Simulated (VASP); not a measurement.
Set up this calculation in VASP 6.6.1, as the native input.

```
Task                   : relaxation of cell and atoms
Functional             : PBE
Potentials or basis    : VASP PAW PBE potentials, release 64 (Ca_sv, O)
Cutoff                 : 600 eV
k mesh                 : 9 × 9 × 6
Occupations            : gaussian, width 0.02 eV
Spin                   : no spin polarisation
Dipole correction      : no
Further INCAR settings : ALGO = Normal; EDIFF = 1e-07; IBRION = 2; EDIFFG = -0.01; NSW = 65; ISIF = 3
```

The structure of CaO lies in POSCAR:

```
CaO
1.0
    3.4153993505      0.0000000000      0.0000000000
   -1.7076996752      2.9578226016      0.0000000000
    0.0000000000      0.0000000000      5.5773079383
Ca O
2 2
Direct
    0.0000000000      0.0000000000      0.0000000000
    0.3333333333      0.6666666667      0.5000000000
    0.6666666667      0.3333333333      0.2500000000
    0.6666666667      0.3333333333      0.7500000000
```

The input as run:

INCAR

```
PREC = Accurate ; ENCUT = 600
EDIFF = 1E-7 ; ISMEAR = 0
SIGMA = 0.02 ; LREAL = False
LASPH = True ; NELM = 100
ALGO = Normal ; ISIF = 3
LWAVE = False ; LCHARG = False
GGA = PE ; IBRION = 2
NSW = 65 ; EDIFFG = -0.01
```

KPOINTS

```
Automatic mesh
0
Gamma
  9 9 6
```

Potentials or basis: VASP PAW PBE potentials, release 64 (Ca_sv, O).

Command:

```console
$ cat potpaw_PBE.64/Ca_sv/POTCAR potpaw_PBE.64/O/POTCAR > POTCAR
$ mpirun -np 1 vasp_std > vasp.out
```

It gave:

```
Relaxed volume                        : 14.13 Å³/atom
Relaxed cell                          : a = 3.341 Å, b = 3.341 Å, c = 5.849 Å, α = 90.00°, β = 90.00°, γ = 120.00°
Space group after relaxing (to 0.1 Å) : P6_3/mmc (No. 194)
Energy gained by relaxing             : 34.7 meV/atom
Ionic steps                           : 5
Pressure after relaxing               : 0.0 GPa
Band gap on the k mesh                : 3.22 eV (least direct gap 3.49 eV)
```

It took 110 s on 1 thread of Intel(R) Xeon(R) 6975P-C (Granite Rapids), with other jobs on the host, peak memory 0.23 GiB.
